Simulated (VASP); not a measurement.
Ti: single point with RPBE

The system is Ti.

```
CELL_PARAMETERS angstrom
0.00000 2.83177 2.83177
2.83177 0.00000 2.83177
2.83177 2.83177 0.00000
ATOMIC_POSITIONS crystal
Ti 0.12500 0.12500 0.12500
Ti 0.87500 0.87500 0.87500
```

This isn't the form of Ti at room conditions, which is hcp.

| Item | Value |
| --- | --- |
| Program | VASP 6.6.1 |
| Task | single point |
| Functional | RPBE |
| Potentials or basis | VASP PAW PBE potentials, release 64 (Ti_sv) |
| Cutoff | 500 eV |
| k mesh | 11 × 11 × 11 |
| Occupations | fermi-dirac, width 0.1 eV |
| Spin | no spin polarisation |
| Dipole correction | no |
| Further INCAR settings | ALGO = Normal; EDIFF = 1e-06; NBANDS = 19 |

```json
{
 "Pressure": "2.7 GPa",
 "Band gap on the k mesh": "zero (bands 12 and 13 overlap by 0.20 eV)"
}
```

Levels at points of the mesh, in eV from the Fermi level:
```csv
k point,band 8,band 9,band 10,band 11,band 12,band 13,band 14,band 15,band 16,band 17
"(0.00, 0.00, 0.00)",-32.51,-4.83,-0.61,-0.61,-0.14,-0.14,-0.14,1.70,1.70,1.70
```

Run time: 33 s on 1 thread of Intel Xeon 8481C, on a shared host, peak memory 0.19 GiB.

Caveat: the PAW data sets were made with another functional, which shifts forces and pressure a little.
